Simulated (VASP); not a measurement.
# FeO (R-3m) in VASP: further runs

FeO is run at these levels: LDA+U; tasks: single point.

All numbers are computed with VASP 6.6.1; they aren't measurements. Logs are shortened: lines on timing, memory, paths and dates and some standing lists are left out, and cuts for length are marked.

**1. The cell of the first run**

The structure is trigonal, space group R-3m (No. 166). Conventional cell: a = 3.035 Å, b = 3.035 Å, c = 7.547 Å, α = 90.00°, β = 90.00°, γ = 120.00°. Within 2.9 Å of Fe (site symmetry -3m) lie 6 O at 2.16 Å. Within 2.9 Å of O (site symmetry -3m) lie 6 Fe at 2.16 Å.

**2. Single point, LDA+U, collinear spin, ferromagnetic start**

POSCAR

```
FeO
1.0
    1.5176821100      0.8762341800      2.5157945800
   -1.5176821100      0.8762341800      2.5157945800
    0.0000000000     -1.7524683500      2.5157945800
Fe O
1 1
Direct
    0.0000000000      0.0000000000      0.0000000000
    0.5000000000      0.5000000000      0.5000000000
```

INCAR.step1

```
  PREC = Accurate
  ENCUT = 520
  EDIFF = 1E-6
  ISMEAR = -1
  SIGMA = 0.05
  LREAL = F
  LASPH = T
  NELM = 200
  ALGO = Normal
  ISIF = 2
  LWAVE = F
  LCHARG = T
  ISPIN = 2
  MAGMOM = 3 0
  LMAXMIX = 4
  LDAU = T
  LDAUTYPE = 2
  LDAUL = 2 -1
  LDAUU = 6 0
  LDAUJ = 0 0
  LDAUPRINT = 1
  NBANDS = 22
  GGA_COMPAT = F
  NEDOS = 2001
  LORBIT = 11
```

KPOINTS.step1

```
regular mesh
0
Gamma
  11 11 11
```

INCAR.step2

```
  PREC = Accurate
  ENCUT = 520
  EDIFF = 1E-6
  ISMEAR = -5
  SIGMA = 0.05
  LREAL = F
  LASPH = T
  NELM = 200
  ALGO = Normal
  ISIF = 2
  LWAVE = F
  LCHARG = F
  ISPIN = 2
  MAGMOM = 3 0
  LORBIT = 11
  LMAXMIX = 4
  LDAU = T
  LDAUTYPE = 2
  LDAUL = 2 -1
  LDAUU = 6 0
  LDAUJ = 0 0
  LDAUPRINT = 1
  NBANDS = 22
  NEDOS = 2001
  ICHARG = 11
  GGA_COMPAT = F
```

KPOINTS.step2

```
regular mesh
0
Gamma
  17 17 17
```

Potentials or basis: VASP PAW LDA potentials, release 64 (Fe_sv, O).

Run with:

```
cat potpaw_LDA.64/Fe_sv/POTCAR potpaw_LDA.64/O/POTCAR > POTCAR
cp INCAR.step1 INCAR
cp KPOINTS.step1 KPOINTS
mpirun -np 1 vasp_std > vasp.out
cp INCAR.step2 INCAR
cp KPOINTS.step2 KPOINTS
mpirun -np 1 vasp_std > vasp.out
```

OUTCAR:

```text
PREC = Accurate
   ENCUT = 520
   EDIFF = 1E-6
   ISMEAR = -5
   LREAL = F
   LASPH = T
   NELM = 200
   ISIF = 2
   ISPIN = 2
   LORBIT = 11
   ICHARG = 11

 ion  position               nearest neighbor table
   1  0.000  0.000  0.000-   2 2.16   2 2.16   2 2.16   2 2.16   2 2.16   2 2.16
   2  0.500  0.500  0.500-   1 2.16   1 2.16   1 2.16   1 2.16   1 2.16   1 2.16

  LATTYP: Found a trigonal (rhomboedric) cell.
 ALAT       =     3.0660019070
 COS(alpha) =     0.5099427872

  Lattice vectors:

 A1 = (   1.5176821100,   0.8762341800,   2.5157945800)
 A2 = (  -1.5176821100,   0.8762341800,   2.5157945800)
 A3 = (   0.0000000000,  -1.7524683500,   2.5157945800)

Analysis of symmetry for initial positions (statically):
=====================================================================
 Subroutine PRICEL returns:
 Original cell was already a primitive cell.

 Routine SETGRP: Setting up the symmetry group for a
 trigonal (rhombohedral) supercell.

 Subroutine GETGRP returns: Found 12 space group operations
 (whereof 12 operations were pure point group operations)
 out of a pool of 12 trial point group operations.

The static configuration has the point symmetry D_3d.

Analysis of symmetry for dynamics (positions and initial velocities):
=====================================================================
 Subroutine PRICEL returns:
 Original cell was already a primitive cell.

 Routine SETGRP: Setting up the symmetry group for a
 trigonal (rhombohedral) supercell.

 Subroutine GETGRP returns: Found 12 space group operations
 (whereof 12 operations were pure point group operations)
 out of a pool of 12 trial point group operations.

The dynamic configuration has the point symmetry D_3d.

Analysis of structural, dynamic, and magnetic symmetry:
=====================================================================
 Subroutine PRICEL returns:
 Original cell was already a primitive cell.

 Routine SETGRP: Setting up the symmetry group for a
 trigonal (rhombohedral) supercell.

 Subroutine GETGRP returns: Found 12 space group operations
 (whereof 12 operations were pure point group operations)
 out of a pool of 12 trial point group operations.

The overall configuration has the point symmetry D_3d.

 Subroutine INISYM returns: Found 12 space group operations
 (whereof 12 operations are pure point group operations),
 and found     1 'primitive' translations

----------------------------------------------------------------------------------------

                                     Primitive cell

  volume of cell :      20.0737

  direct lattice vectors                    reciprocal lattice vectors
     1.517682110  0.876234180  2.515794580     0.329449755  0.190207905  0.132496244
    -1.517682110  0.876234180  2.515794580    -0.329449755  0.190207905  0.132496244
     0.000000000 -1.752468350  2.515794580     0.000000000 -0.380415809  0.132496245

  length of vectors
     3.066001907  3.066001907  3.066001906     0.402829298  0.402829298  0.402829297

  position of ions in fractional coordinates (direct lattice)
     0.000000000  0.000000000  0.000000000
     0.500000000  0.500000000  0.500000000

  ion indices of the primitive-cell ions
   primitive index   ion index
                 1           1
                 2           2

----------------------------------------------------------------------------------------

 KPOINTS: regular mesh

Automatic generation of k-mesh.
 Grid dimensions read from file:
 generate k-points for:   17   17   17

 Generating k-lattice:

  Cartesian coordinates                     Fractional coordinates (reciprocal lattice)
     0.019379397  0.011188700  0.007793897     0.058823529 -0.000000000  0.000000000
    -0.019379397  0.011188700  0.007793897    -0.000000000  0.058823529  0.000000000
     0.000000000 -0.022377401  0.007793897     0.000000000  0.000000000  0.058823529

  Length of vectors
     0.023695841  0.023695841  0.023695841

  Shift w.r.t. Gamma in fractional coordinates (k-lattice)
     0.000000000  0.000000000  0.000000000

 TETIRR: Found   2465 inequivalent tetrahedra from    29478

 Subroutine IBZKPT returns following result:
 ===========================================

 Found    489 irreducible k-points:

 Following reciprocal coordinates:
            Coordinates               Weight
  0.000000  0.000000  0.000000      1.000000
  0.058824  0.000000 -0.000000      6.000000
  0.117647 -0.000000  0.000000      6.000000
  0.176471 -0.000000  0.000000      6.000000
  0.235294 -0.000000  0.000000      6.000000
  0.294118  0.000000  0.000000      6.000000
[... 16 lines left out ...]
 -0.176471  0.058824  0.000000     12.000000
 -0.117647  0.058824 -0.000000     12.000000
 [... further k-points ...]
   k-points           NKPTS =    489   k-points in BZ     NKDIM =    489   number of bands    NBANDS=     22
   number of dos      NEDOS =   2001   number of ions     NIONS =      2
   total plane-waves  NPLWV =  13824
   dimension x,y,z NGX =    24 NGY =   24 NGZ =   24
   dimension x,y,z NGXF=    48 NGYF=   48 NGZF=   48
   ions per type =               1   1
   NGX,Y,Z   is equivalent  to a cutoff of  13.01, 13.01, 13.01 a.u.
   NGXF,Y,Z  is equivalent  to a cutoff of  26.03, 26.03, 26.03 a.u.
 SYSTEM =  unknown system
   PREC   = accura    normal or accurate (medium, high low for compatibility)
   ISTART =      0    job   : 0-new  1-cont  2-samecut
   ICHARG =     11    charge: 1-file 2-atom 10-const
   ISPIN  =      2    spin polarized calculation?
   LNONCOLLINEAR =      F non collinear calculations
   LSORBIT =      F    spin-orbit coupling
   LASPH  =      T    aspherical Exc in radial PAW
   ENCUT  =  520.0 eV  38.22 Ry    6.18 a.u.   5.70  5.70  5.70*2*pi/ulx,y,z
   NELM   =    200;   NELMIN=  2; NELMDL=  0     # of ELM steps
   EDIFF  = 0.1E-05   stopping-criterion for ELM
   LREAL  =      F    real-space projection
   EDIFFG = 0.1E-04   stopping-criterion for IOM
   NSW    =      0    number of steps for IOM
   IBRION =     -1    ionic relax: 0-MD 1-quasi-New 2-CG
   NFREE  =      0    steps in history (QN), initial steepest desc. (CG)
   ISIF   =      2    stress and relaxation
   ISYM   =      2    0-nonsym 1-usesym 2-fastsym
   POTIM  = 0.5000    time-step for ionic-motion
   TEBEG  =    0.0;   TEEND  =   0.0 temperature during run
   PSTRESS=    0.0 pullay stress
   NELECT =      22.0000    total number of electrons
   NUPDOWN=      -1.0000    fix difference up-down
   EMIN   =  10.00;   EMAX   =-10.00  energy-range for DOS
   EFERMI =   0.00;   METHOD = LEGACY
   ISMEAR =    -5;   SIGMA  =   0.05  broadening in eV -4-tet -1-fermi 0-gaus
   EFERMI_NEDOS =   21; number of points for ismear=-14 and -15
   IALGO  =     38    algorithm
   IMIX   =      4    mixing-type and parameters
     AMIX     =   0.40;   BMIX     =  1.00
     AMIX_MAG =   1.60;   BMIX_MAG =  1.00
  volume/ion in A,a.u.               =      10.04        67.73
  Fermi-wavevector in a.u.,A,eV,Ry     =   1.687874  3.189619 38.761872  2.848917
  Thomas-Fermi vector in A             =   2.770281
   LORBIT       =     11    0 simple, 1 ext, 2 COOP (PROOUT), +10 PAW based schemes
 LDA+U is selected, type is set to LDAUTYPE =  2
   angular momentum for each species LDAUL =     2   -1
   U (eV)           for each species LDAUU =   6.0  0.0
   J (eV)           for each species LDAUJ =   0.0  0.0
   GGA     = CA    functional components
   LHFCALC =     F    Hartree Fock is set to
   AEXX    =    0.0000 exact exchange contribution
   IVDW    =     0    specifies the selected vdW correction
   LEPSILON=     F    determine dielectric tensor
   LRPA    =     F    only Hartree local field effects (RPA)
 spin polarized calculation
 Fermi weights with tetrahedron method with Bloechl corrections
  energy-cutoff  :      520.00
  volume of cell :       20.07
 maximum number of plane-waves:       556

atom =   1  type =  1  l = 2

 onsite density matrix

spin component  1

  0.9164  0.0000  0.0000 -0.0142  0.0000
  0.0000  0.9271  0.0000 -0.0000 -0.0142
  0.0000  0.0000  0.9069  0.0000  0.0000
 -0.0142 -0.0000  0.0000  0.9271  0.0000
  0.0000 -0.0142  0.0000  0.0000  0.9164

spin component  2

  0.1993 -0.0000 -0.0000  0.0891  0.0000
 -0.0000  0.1287  0.0000  0.0000  0.0891
 -0.0000  0.0000  0.2607 -0.0000  0.0000
  0.0891  0.0000 -0.0000  0.1287  0.0000
  0.0000  0.0891  0.0000  0.0000  0.1993

 occupancies and eigenvectors

  o =  0.0681  v =  0.0000  0.0000  0.0000  0.0000  0.0000  0.5620  0.0000 -0.0000 -0.8271 -0.0000      0.0000  0.0000  0.0000  0.0000  0.0000  0.0000  0.0000  0.0000  0.0000  0.0000
  o =  0.0681  v =  0.0000  0.0000  0.0000  0.0000  0.0000  0.0000 -0.8271  0.0000 -0.0000  0.5620      0.0000  0.0000  0.0000  0.0000  0.0000  0.0000  0.0000  0.0000  0.0000  0.0000
  o =  0.2599  v =  0.0000  0.0000  0.0000  0.0000  0.0000  0.0000  0.5620 -0.0000  0.0000  0.8271      0.0000  0.0000  0.0000  0.0000  0.0000  0.0000  0.0000  0.0000  0.0000  0.0000
  o =  0.2599  v =  0.0000  0.0000  0.0000  0.0000  0.0000  0.8271 -0.0000  0.0000  0.5620 -0.0000      0.0000  0.0000  0.0000  0.0000  0.0000  0.0000  0.0000  0.0000  0.0000  0.0000
  o =  0.2607  v =  0.0000  0.0000  0.0000  0.0000  0.0000  0.0000 -0.0000 -1.0000  0.0000 -0.0000      0.0000  0.0000  0.0000  0.0000  0.0000  0.0000  0.0000  0.0000  0.0000  0.0000
  o =  0.9066  v =  0.0000  0.5677 -0.0000  0.0000  0.8232  0.0000  0.0000  0.0000  0.0000  0.0000      0.0000  0.0000  0.0000  0.0000  0.0000  0.0000  0.0000  0.0000  0.0000  0.0000
  o =  0.9066  v = -0.8232  0.0000 -0.0000 -0.5677  0.0000  0.0000  0.0000  0.0000  0.0000  0.0000      0.0000  0.0000  0.0000  0.0000  0.0000  0.0000  0.0000  0.0000  0.0000  0.0000
  o =  0.9069  v =  0.0000  0.0000  1.0000  0.0000  0.0000  0.0000  0.0000  0.0000  0.0000  0.0000      0.0000  0.0000  0.0000  0.0000  0.0000  0.0000  0.0000  0.0000  0.0000  0.0000
  o =  0.9369  v = -0.5677  0.0000 -0.0000  0.8232 -0.0000  0.0000  0.0000  0.0000  0.0000  0.0000      0.0000  0.0000  0.0000  0.0000  0.0000  0.0000  0.0000  0.0000  0.0000  0.0000
  o =  0.9369  v =  0.0000  0.8232 -0.0000 -0.0000 -0.5677  0.0000  0.0000  0.0000  0.0000  0.0000      0.0000  0.0000  0.0000  0.0000  0.0000  0.0000  0.0000  0.0000  0.0000  0.0000

 number of electron      22.0000010 magnetization       4.0162357

 Free energy of the ion-electron system (eV)
  ---------------------------------------------------
  ext. energy  EPLUGINS =         0.00000000
  ---------------------------------------------------
  free energy    TOTEN  =       -12.95396499 eV

  energy without entropy =      -12.95396499  energy(sigma->0) =      -12.95396499

 E-fermi :  10.3241     XC(G=0): -13.0175

 val. band max:       10.3802762566   @ k =  -0.2353   0.2353   0.0000
 cond. band min:      10.2786230204   @ k =  -0.2353   0.1765  -0.0000
 fundamental gap:     -0.1016532361
 Fermi energy:        10.3240757682

 spin component 1

 k-point     1 :       0.0000    0.0000    0.0000
  band No.  band energies     occupation
      1     -79.7630      1.00000
      2     -46.2941      1.00000
      3     -46.2825      1.00000
      4     -46.2825      1.00000
      5     -10.8325      1.00000
      6       3.2040      1.00000
[... 574 lines left out ...]
      6       2.5928      1.00000
[... 14 lines left out ...]
     21      32.1270      0.00000
     22      34.0301      0.00000

 [... further k-points ...]

 spin component 2

 k-point     1 :       0.0000    0.0000    0.0000
  band No.  band energies     occupation
      1     -75.6606      1.00000
      2     -42.3074      1.00000
      3     -42.3054      1.00000
      4     -42.3054      1.00000
      5     -10.4449      1.00000
      6       6.1626      1.00000
[... 574 lines left out ...]
      6       4.8673      1.00000
[... 14 lines left out ...]
     21      33.6766      0.00000
     22      36.3746      0.00000

 [... further k-points ...]

------------------------ aborting loop because EDIFF is reached ----------------------------------------

  FORCE on cell =-STRESS in cart. coord.  units (eV):
  Direction    XX          YY          ZZ          XY          YZ          ZX
  --------------------------------------------------------------------------------------
  -------------------------------------------------------------------------------------
  Total       -1.9423487     -1.9423487     -2.0617146      0.0000000     -0.0000000     -0.0000000
  in kB     -155.0280762   -155.0280768   -164.5552331      0.0000000     -0.0000002     -0.0000000
  external PRESSURE =    -158.2037954 kB  Pullay stress =       0.0000000 kB

 VOLUME and BASIS-vectors are now :
 -----------------------------------------------------------------------------
  energy-cutoff  :      520.00
  volume of cell :       20.07
      direct lattice vectors                 reciprocal lattice vectors
     1.517682110  0.876234180  2.515794580     0.329449755  0.190207905  0.132496244
    -1.517682110  0.876234180  2.515794580    -0.329449755  0.190207905  0.132496244
     0.000000000 -1.752468350  2.515794580     0.000000000 -0.380415809  0.132496245

 POSITION                                       TOTAL-FORCE (eV/Angst)
 -----------------------------------------------------------------------------------
      0.00000      0.00000      0.00000         0.000000      0.000000      0.000000
      0.00000      0.00000      3.77369         0.000000     -0.000000     -0.000000
 -----------------------------------------------------------------------------------
    total drift:                               -0.000000     -0.000000      0.000000

  FREE ENERGIE OF THE ION-ELECTRON SYSTEM (eV)
  ---------------------------------------------------
  free  energy   TOTEN  =       -12.9539649866 eV

  energy  without entropy=      -12.9539649866  energy(sigma->0) =      -12.95396499

 total charge

# of ion       s       p       d       tot
------------------------------------------
    1        2.110   5.995   5.488  13.593
    2        1.540   3.443   0.000   4.983
--------------------------------------------------
tot          3.650   9.438   5.488  18.576

 magnetization (x)

# of ion       s       p       d       tot
------------------------------------------
    1        0.014   0.010   3.665   3.688
    2        0.024   0.177   0.000   0.201
--------------------------------------------------
tot          0.038   0.187   3.665   3.890
```

Wall time 3.9 min (1 thread of Intel Xeon Platinum 8259CL at 2.50GHz (Skylake/Cascade Lake), shared host); peak memory 0.4 GiB.

What came out:

```
Net moment                                            : 4.02 μB per cell
Site moments                                          : Fe +3.69; O +0.20 μB
Valence electrons inside the program's atomic spheres : Fe 13.59; O 4.98
```

Eigenvalues of the final occupation matrices:
| site | spin | trace | eigenvalues |
| --- | --- | --- | --- |
| site 1 d | 1 | 4.59 | 0.91 0.91 0.91 0.94 0.94 |
| site 1 d | 2 | 0.92 | 0.07 0.07 0.26 0.26 0.26 |

Caveat: a cell with one magnetic atom can't hold antiferromagnetic order, which such compounds often take. The state reached can hang on the start; a lower one may exist.

**3. Single point, LDA+U, collinear spin, ferromagnetic start**

POSCAR is that of step 2.

INCAR.step1

```
ALGO = Normal ; EDIFF = 1E-6
ENCUT = 520 ; GGA = CA
GGA_COMPAT = F ; ISIF = 2
ISMEAR = -1 ; ISPIN = 2
LASPH = T ; LCHARG = T
LDAU = T ; LDAUJ = 0 0
LDAUL = 2 -1 ; LDAUPRINT = 1
LDAUTYPE = 2 ; LDAUU = 4 0
LMAXMIX = 4 ; LORBIT = 11
LREAL = F ; LWAVE = F
MAGMOM = 3 0 ; NBANDS = 22
NEDOS = 2001 ; NELM = 200
PREC = Accurate ; SIGMA = 0.05
```

KPOINTS.step1

```
k-points
0
Gamma
  11 11 11
```

INCAR.step2

```
ALGO = Normal ; EDIFF = 1E-6
ENCUT = 520 ; GGA = CA
GGA_COMPAT = F ; ICHARG = 11
ISIF = 2 ; ISMEAR = -5
ISPIN = 2 ; LASPH = T
LCHARG = F ; LDAU = T
LDAUJ = 0 0 ; LDAUL = 2 -1
LDAUPRINT = 1 ; LDAUTYPE = 2
LDAUU = 4 0 ; LMAXMIX = 4
LORBIT = 11 ; LREAL = F
LWAVE = F ; MAGMOM = 3 0
NBANDS = 22 ; NEDOS = 2001
NELM = 200 ; PREC = Accurate
SIGMA = 0.05
```

KPOINTS.step2

```
k-points
0
Gamma
  17 17 17
```

Potentials or basis: VASP PAW LDA potentials, release 64 (Fe_sv, O).

Run with:

```
cat potpaw_LDA.64/Fe_sv/POTCAR potpaw_LDA.64/O/POTCAR > POTCAR
cp INCAR.step1 INCAR
cp KPOINTS.step1 KPOINTS
mpirun -np 1 vasp_std > vasp.out
cp INCAR.step2 INCAR
cp KPOINTS.step2 KPOINTS
mpirun -np 1 vasp_std > vasp.out
```

It took 3.9 min on 1 thread of Intel Xeon Platinum 8259CL at 2.50GHz (Skylake/Cascade Lake), shared host; peak memory 0.4 GiB.

It converged, with:

```
Net moment                                            : 4.00 μB per cell
Site moments                                          : Fe +3.61; O +0.23 μB
Valence electrons inside the program's atomic spheres : Fe 13.60; O 4.97
```

Levels at points of the mesh, in eV from the Fermi level:
Spin up:
```tsv
k point	band 11	band 12	band 13	band 14	band 15	band 16
(0.00, 0.00, 0.00)	-4.31	-4.21	-4.21	-0.45	14.53	15.57
```
Spin down:
```
           k point  band 7  band 8  band 9  band 10  band 11  band 12
(0.00, 0.00, 0.00)   -3.75   -3.75   -0.83    -0.72    -0.72     0.22
```

Eigenvalues of the final occupation matrices:
```csv
site,spin,trace,eigenvalues
site 1 d,1,4.56,0.90 0.90 0.90 0.93 0.93
site 1 d,2,0.96,0.08 0.08 0.27 0.27 0.27
```

Caveat: a cell with one magnetic atom can't hold antiferromagnetic order, which such compounds often take.
